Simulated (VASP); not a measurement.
# GaP (R-3m) in VASP: further runs

GaP is run at these levels: r2SCAN; tasks: single point.

Program: VASP 6.6.1. These are calculated values, not measurements. Logs are shortened: lines on timing, memory, paths and dates and some standing lists are left out, and cuts for length are marked.

**1. The cell of the first run**

Symmetry: R-3m, No. 166, trigonal system. Conventional cell: a = 3.886 Å, b = 3.886 Å, c = 19.292 Å, α = 90.00°, β = 90.00°, γ = 120.00°. Ga (site symmetry 3m) has 3 P at 2.40 Å and 1 Ga at 2.49 Å within 3.2 Å. P (site symmetry 3m) has 1 P at 2.21 Å and 3 Ga at 2.40 Å within 2.9 Å.

**2. Single point, r2SCAN**

File POSCAR:

```
GaP
1.0
    1.9430151800      1.1218003300      6.4308101000
   -1.9430151800      1.1218003300      6.4308101000
    0.0000000000     -2.2436006700      6.4308101000
Ga P
2 2
Direct
    0.4353720004      0.4353720004      0.4353719985
    0.5646280011      0.5646280011      0.5646279986
    0.0573890000      0.0573890000      0.0573889997
    0.9426110015      0.9426110015      0.9426109973
```

File INCAR.step1:

```
SYSTEM = GaP
ALGO = Normal
EDIFF = 1E-4
ENCUT = 520
GGA = PE
ISMEAR = 0
LASPH = .TRUE.
LCHARG = .FALSE.
LREAL = .FALSE.
LWAVE = .TRUE.
NBANDS = 26
NELM = 80
PREC = Accurate
SIGMA = 0.01
```

File INCAR.step2:

```
SYSTEM = GaP
ALGO = Normal
EDIFF = 1E-6
ENCUT = 520
ISIF = 2
ISMEAR = 0
ISTART = 1
LASPH = .TRUE.
LCHARG = .FALSE.
LMIXTAU = .TRUE.
LREAL = .FALSE.
LWAVE = .FALSE.
METAGGA = R2SCAN
NBANDS = 26
NELM = 80
PREC = Accurate
SIGMA = 0.01
```

File KPOINTS:

```
k-points
0
G
  6 6 6
  0 0 0
```

Potentials or basis: VASP PAW PBE potentials, release 64 (Ga_d, P).

The run is started by

```sh
cat potpaw_PBE.64/Ga_d/POTCAR potpaw_PBE.64/P/POTCAR > POTCAR
cp INCAR.step1 INCAR
mpirun -np 1 vasp_std > vasp.out
cp INCAR.step2 INCAR
mpirun -np 1 vasp_std > vasp.out
```

OUTCAR:

```text
SYSTEM = GaP
   EDIFF = 1E-6
   ENCUT = 520
   ISIF = 2
   ISMEAR = 0
   ISTART = 1
   LASPH = .TRUE.
   LREAL = .FALSE.
   METAGGA = R2SCAN
   NELM = 80
   PREC = Accurate

 ion  position               nearest neighbor table
   1  0.435  0.435  0.435-   3 2.40   3 2.40   3 2.40   2 2.49
   2  0.565  0.565  0.565-   4 2.40   4 2.40   4 2.40   1 2.49
   3  0.057  0.057  0.057-   4 2.21   1 2.40   1 2.40   1 2.40
   4  0.943  0.943  0.943-   3 2.21   2 2.40   2 2.40   2 2.40

  LATTYP: Found a trigonal (rhomboedric) cell.
 ALAT       =     6.8109516598
 COS(alpha) =     0.8372328404

  Lattice vectors:

 A1 = (   1.9430151800,   1.1218003300,   6.4308101000)
 A2 = (  -1.9430151800,   1.1218003300,   6.4308101000)
 A3 = (   0.0000000000,  -2.2436006700,   6.4308101000)

Analysis of symmetry for initial positions (statically):
=====================================================================
 Subroutine PRICEL returns:
 Original cell was already a primitive cell.

 Routine SETGRP: Setting up the symmetry group for a
 trigonal (rhombohedral) supercell.

 Subroutine GETGRP returns: Found 12 space group operations
 (whereof 12 operations were pure point group operations)
 out of a pool of 12 trial point group operations.

The static configuration has the point symmetry D_3d.

Analysis of symmetry for dynamics (positions and initial velocities):
=====================================================================
 Subroutine PRICEL returns:
 Original cell was already a primitive cell.

 Routine SETGRP: Setting up the symmetry group for a
 trigonal (rhombohedral) supercell.

 Subroutine GETGRP returns: Found 12 space group operations
 (whereof 12 operations were pure point group operations)
 out of a pool of 12 trial point group operations.

The dynamic configuration has the point symmetry D_3d.

 Subroutine INISYM returns: Found 12 space group operations
 (whereof 12 operations are pure point group operations),
 and found     1 'primitive' translations

----------------------------------------------------------------------------------------

                                     Primitive cell

  volume of cell :      84.1025

  direct lattice vectors                    reciprocal lattice vectors
     1.943015180  1.121800330  6.430810100     0.257332009  0.148570705  0.051833801
    -1.943015180  1.121800330  6.430810100    -0.257332009  0.148570705  0.051833801
     0.000000000 -2.243600670  6.430810100     0.000000000 -0.297141410  0.051833801

  length of vectors
     6.810951660  6.810951660  6.810951660     0.301628514  0.301628514  0.301628515

  position of ions in fractional coordinates (direct lattice)
     0.435372000  0.435372000  0.435371999
     0.564628001  0.564628001  0.564627999
     0.057389000  0.057389000  0.057389000
     0.942611001  0.942611001  0.942610997

  ion indices of the primitive-cell ions
   primitive index   ion index
                 1           1
                 2           2
                 3           3
                 4           4

----------------------------------------------------------------------------------------

 KPOINTS: k-points

Automatic generation of k-mesh.
 Grid dimensions read from file:
 generate k-points for:    6    6    6

 Generating k-lattice:

  Cartesian coordinates                     Fractional coordinates (reciprocal lattice)
     0.042888668  0.024761784  0.008638967     0.166666667  0.000000000  0.000000000
    -0.042888668  0.024761784  0.008638967     0.000000000  0.166666667  0.000000000
     0.000000000 -0.049523568  0.008638967     0.000000000  0.000000000  0.166666667

  Length of vectors
     0.050271419  0.050271419  0.050271419

  Shift w.r.t. Gamma in fractional coordinates (k-lattice)
     0.000000000  0.000000000  0.000000000

 Subroutine IBZKPT returns following result:
 ===========================================

 Found     32 irreducible k-points:

 Following reciprocal coordinates:
            Coordinates               Weight
  0.000000  0.000000  0.000000      1.000000
  0.166667  0.000000  0.000000      6.000000
  0.333333 -0.000000  0.000000      6.000000
  0.500000  0.000000  0.000000      3.000000
  0.166667  0.166667 -0.000000      6.000000
  0.333333  0.166667  0.000000     12.000000
[... 16 lines left out ...]
  0.500000  0.500000  0.166667      6.000000
 -0.333333  0.500000  0.166667     12.000000
 [... further k-points ...]
   k-points           NKPTS =     32   k-points in BZ     NKDIM =     32   number of bands    NBANDS=     26
   number of dos      NEDOS =    301   number of ions     NIONS =      4
   total plane-waves  NPLWV = 157464
   dimension x,y,z NGX =    54 NGY =   54 NGZ =   54
   dimension x,y,z NGXF=   108 NGYF=  108 NGZF=  108
   ions per type =               2   2
   NGX,Y,Z   is equivalent  to a cutoff of  13.18, 13.18, 13.18 a.u.
   NGXF,Y,Z  is equivalent  to a cutoff of  26.36, 26.36, 26.36 a.u.
 SYSTEM =  GaP
   PREC   = accura    normal or accurate (medium, high low for compatibility)
   ISTART =      1    job   : 0-new  1-cont  2-samecut
   ICHARG =      0    charge: 1-file 2-atom 10-const
   ISPIN  =      1    spin polarized calculation?
   LNONCOLLINEAR =      F non collinear calculations
   LSORBIT =      F    spin-orbit coupling
   LASPH  =      T    aspherical Exc in radial PAW
   ENCUT  =  520.0 eV  38.22 Ry    6.18 a.u.  12.66 12.66 12.66*2*pi/ulx,y,z
   NELM   =     80;   NELMIN=  2; NELMDL=  0     # of ELM steps
   EDIFF  = 0.1E-05   stopping-criterion for ELM
   LREAL  =      F    real-space projection
   EDIFFG = 0.1E-04   stopping-criterion for IOM
   NSW    =      0    number of steps for IOM
   IBRION =     -1    ionic relax: 0-MD 1-quasi-New 2-CG
   NFREE  =      0    steps in history (QN), initial steepest desc. (CG)
   ISIF   =      2    stress and relaxation
   ISYM   =      2    0-nonsym 1-usesym 2-fastsym
   POTIM  = 0.5000    time-step for ionic-motion
   TEBEG  =    0.0;   TEEND  =   0.0 temperature during run
   PSTRESS=    0.0 pullay stress
   NELECT =      36.0000    total number of electrons
   NUPDOWN=      -1.0000    fix difference up-down
   EMIN   =  10.00;   EMAX   =-10.00  energy-range for DOS
   EFERMI =   0.00;   METHOD = LEGACY
   ISMEAR =     0;   SIGMA  =   0.01  broadening in eV -4-tet -1-fermi 0-gaus
   EFERMI_NEDOS =   21; number of points for ismear=-14 and -15
   IALGO  =     38    algorithm
   IMIX   =      4    mixing-type and parameters
     AMIX     =   0.40;   BMIX     =  1.00
     AMIX_MAG =   1.60;   BMIX_MAG =  1.00
  volume/ion in A,a.u.               =      21.03       141.89
  Fermi-wavevector in a.u.,A,eV,Ry     =   1.233785  2.331515 20.711129  1.522225
  Thomas-Fermi vector in A             =   2.368501
   LORBIT       =      0    0 simple, 1 ext, 2 COOP (PROOUT), +10 PAW based schemes
   METAGGA = R2SCAN    functional components
   LHFCALC =     F    Hartree Fock is set to
   AEXX    =    0.0000 exact exchange contribution
   IVDW    =     0    specifies the selected vdW correction
   LEPSILON=     F    determine dielectric tensor
   LRPA    =     F    only Hartree local field effects (RPA)
 non-spin polarized calculation
 Gauss-broadening in eV      SIGMA  =   0.01
  energy-cutoff  :      520.00
  volume of cell :       84.10
 maximum number of plane-waves:      2282
 NGX is ok and might be reduce to    54

 number of electron      36.0000008 magnetization

 Free energy of the ion-electron system (eV)
  ---------------------------------------------------
  ext. energy  EPLUGINS =         0.00000000
  ---------------------------------------------------
  free energy    TOTEN  =       -42.29532589 eV

  energy without entropy =      -42.29532589  energy(sigma->0) =      -42.29532589

 E-fermi :   4.5037     XC(G=0): -10.3683

 val. band max:        4.4404287658   @ k =   0.0000   0.0000   0.0000
 cond. band min:       5.5182517751   @ k =   0.5000   0.5000   0.0000
 fundamental gap:      1.0778230093
 Fermi energy:         4.5036512992

 k-point     1 :       0.0000    0.0000    0.0000
  band No.  band energies     occupation
      1     -10.7512      2.00000
      2     -10.6227      2.00000
      3     -10.6227      2.00000
      4     -10.6073      2.00000
      5     -10.6073      2.00000
      6     -10.5475      2.00000
[... 18 lines left out ...]
     25       9.1719      0.00000
     26      13.1437      0.00000

 k-point     2 :       0.1667    0.0000    0.0000
  band No.  band energies     occupation
      1     -10.7468      2.00000
      2     -10.6585      2.00000
      3     -10.6243      2.00000
      4     -10.6192      2.00000
      5     -10.5958      2.00000
      6     -10.5525      2.00000
[... 18 lines left out ...]
     25      10.1044      0.00000
     26      12.5253      0.00000

 k-point     3 :       0.3333   -0.0000    0.0000
  band No.  band energies     occupation
      1     -10.7454      2.00000
      2     -10.7092      2.00000
      3     -10.6489      2.00000
      4     -10.6145      2.00000
      5     -10.5728      2.00000
      6     -10.5632      2.00000
[... 18 lines left out ...]
     25      11.7058      0.00000
     26      12.0458      0.00000

 k-point     4 :       0.5000    0.0000    0.0000
  band No.  band energies     occupation
      1     -10.7536      2.00000
      2     -10.7231      2.00000
      3     -10.6570      2.00000
      4     -10.6131      2.00000
      5     -10.5688      2.00000
      6     -10.5613      2.00000
[... 18 lines left out ...]
     25      11.3981      0.00000
     26      11.5493      0.00000

 k-point     5 :       0.1667    0.1667   -0.0000
  band No.  band energies     occupation
      1     -10.7464      2.00000
      2     -10.6539      2.00000
      3     -10.6278      2.00000
      4     -10.6206      2.00000
      5     -10.5954      2.00000
      6     -10.5524      2.00000
[... 18 lines left out ...]
     25      10.4105      0.00000
     26      11.9800      0.00000

 k-point     6 :       0.3333    0.1667    0.0000
  band No.  band energies     occupation
      1     -10.7417      2.00000
      2     -10.6923      2.00000
      3     -10.6489      2.00000
      4     -10.6137      2.00000
      5     -10.5863      2.00000
      6     -10.5535      2.00000
[... 427 lines left out ...]
 k-point    21 :      -0.3333    0.3333    0.1667
  band No.  band energies     occupation
      1     -10.7381      2.00000
      2     -10.7189      2.00000
      3     -10.6640      2.00000
      4     -10.6117      2.00000
      5     -10.5843      2.00000
      6     -10.5496      2.00000
[... 18 lines left out ...]
     25      11.6180      0.00000
     26      12.5313      0.00000

 k-point    22 :      -0.1667    0.3333    0.1667
  band No.  band energies     occupation
      1     -10.7479      2.00000
      2     -10.7060      2.00000
      3     -10.6685      2.00000
      4     -10.6133      2.00000
      5     -10.5826      2.00000
      6     -10.5495      2.00000
[... 18 lines left out ...]
     25      12.0751      0.00000
     26      12.5617      0.00000

 k-point    23 :       0.5000    0.5000    0.1667
  band No.  band energies     occupation
      1     -10.7367      2.00000
      2     -10.6974      2.00000
      3     -10.6615      2.00000
      4     -10.6184      2.00000
      5     -10.5723      2.00000
      6     -10.5640      2.00000
[... 18 lines left out ...]
     25      12.6979      0.00000
     26      13.0865      0.00000

 k-point    24 :      -0.3333    0.5000    0.1667
  band No.  band energies     occupation
      1     -10.7370      2.00000
      2     -10.7114      2.00000
      3     -10.6708      2.00000
      4     -10.6136      2.00000
      5     -10.5834      2.00000
      6     -10.5495      2.00000
[... 18 lines left out ...]
     25      12.7221      0.00000
     26      12.8240      0.00000

 [... further k-points ...]

------------------------ aborting loop because EDIFF is reached ----------------------------------------

  FORCE on cell =-STRESS in cart. coord.  units (eV):
  Direction    XX          YY          ZZ          XY          YZ          ZX
  --------------------------------------------------------------------------------------
  -------------------------------------------------------------------------------------
  Total       -1.2592908     -1.2592908     -1.3317157      0.0000000      0.0000000      0.0000000
  in kB      -23.9898712    -23.9898711    -25.3695872      0.0000000      0.0000000      0.0000000
  external PRESSURE =     -24.4497765 kB  Pullay stress =       0.0000000 kB

 VOLUME and BASIS-vectors are now :
 -----------------------------------------------------------------------------
  energy-cutoff  :      520.00
  volume of cell :       84.10
      direct lattice vectors                 reciprocal lattice vectors
     1.943015180  1.121800330  6.430810100     0.257332009  0.148570705  0.051833801
    -1.943015180  1.121800330  6.430810100    -0.257332009  0.148570705  0.051833801
     0.000000000 -2.243600670  6.430810100     0.000000000 -0.297141410  0.051833801

 POSITION                                       TOTAL-FORCE (eV/Angst)
 -----------------------------------------------------------------------------------
      0.00000     -0.00000      8.39938         0.000000     -0.000000      0.057414
      0.00000     -0.00000     10.89305         0.000000      0.000000     -0.057414
      0.00000      0.00000      1.10717         0.000000      0.000000     -0.005725
      0.00000     -0.00000     18.18526         0.000000     -0.000000      0.005725
 -----------------------------------------------------------------------------------
    total drift:                                0.000000     -0.000005     -0.000000

  FREE ENERGIE OF THE ION-ELECTRON SYSTEM (eV)
  ---------------------------------------------------
  free  energy   TOTEN  =       -42.2953258929 eV

  energy  without entropy=      -42.2953258929  energy(sigma->0) =      -42.29532589
```

It took 8.2 min on 1 thread of Intel Xeon 6975P-C (Granite Rapids), shared host; peak memory 0.44 GiB.

Results:

```yaml
Free_energy: -42.2953 eV
Pressure: -2.4 GPa
Largest_force: 0.057 eV/Å
Band_gap_on_the_k_mesh: 1.08 eV (least direct gap 1.48 eV)
```

Forces on the atoms (eV/Å):
```
Ga   0.000  0.000  0.057
Ga   0.000  0.000 -0.057
P    0.000  0.000 -0.006
P    0.000  0.000  0.006
```

Stress tensor (GPa, compression positive):
```
-2.40  0.00  0.00
 0.00 -2.40  0.00
 0.00  0.00 -2.54
```

Caveat: the PAW data sets were made with another functional, which shifts forces and pressure a little.

**3. Single point, r2SCAN**

POSCAR is that of step 2.

File INCAR.step1:

```
ALGO = Normal ; EDIFF = 1E-4
ENCUT = 520 ; GGA = PE
ISMEAR = 0 ; LASPH = T
LCHARG = F ; LREAL = F
LWAVE = T ; NBANDS = 26
NELM = 60 ; PREC = Accurate
SIGMA = 0.01
```

File INCAR.step2:

```
ALGO = Normal ; EDIFF = 1E-6
ENCUT = 520 ; ISIF = 2
ISMEAR = 0 ; ISTART = 1
LASPH = T ; LCHARG = F
LMIXTAU = T ; LREAL = F
LWAVE = F ; METAGGA = R2SCAN
NBANDS = 26 ; NELM = 60
PREC = Accurate ; SIGMA = 0.01
```

File KPOINTS:

```
k-points
0
Gamma
  6 6 6
```

Potentials or basis: VASP PAW PBE potentials, release 64 (Ga_d, P).

The run is started by

```sh
cat potpaw_PBE.64/Ga_d/POTCAR potpaw_PBE.64/P/POTCAR > POTCAR
cp INCAR.step1 INCAR
mpirun -np 1 vasp_std > vasp.out
cp INCAR.step2 INCAR
mpirun -np 1 vasp_std > vasp.out
```

It took 7.5 min on 1 thread of Intel Xeon 6975P-C (Granite Rapids), shared host; peak memory 0.44 GiB.

It converged, with:

* Free energy: -42.2953 eV
* Pressure: -2.4 GPa
* Largest force: 0.057 eV/Å
* Band gap on the k mesh: 1.08 eV (least direct gap 1.48 eV)

Forces on the atoms (eV/Å):
```
Ga   0.000  0.000  0.057
Ga   0.000  0.000 -0.057
P    0.000  0.000 -0.006
P    0.000  0.000  0.006
```

Stress tensor (GPa, compression positive):
```
-2.40  0.00  0.00
 0.00 -2.40  0.00
 0.00  0.00 -2.54
```

Levels at points of the mesh, in eV from the valence-band top:
| k point | band 15 | band 16 | band 17 | band 18 | band 19 | band 20 | band 21 | band 22 |
| --- | --- | --- | --- | --- | --- | --- | --- | --- |
| (0.00, 0.00, 0.00) | -1.89 | -0.24 | 0.00 | 0.00 | 1.48 | 1.95 | 3.04 | 3.94 |
| (0.50, 0.00, 0.00) | -4.62 | -2.96 | -2.72 | -1.81 | 1.91 | 3.02 | 4.01 | 4.83 |
| (0.50, 0.50, 0.00) | -3.95 | -3.23 | -1.26 | -0.52 | 1.08 | 1.77 | 1.85 | 4.35 |
| (0.50, 0.50, 0.50) | -1.79 | -1.79 | -0.26 | -0.26 | 1.50 | 2.73 | 4.14 | 4.14 |

Caveat: the PAW data sets were made with another functional, which shifts forces and pressure a little.
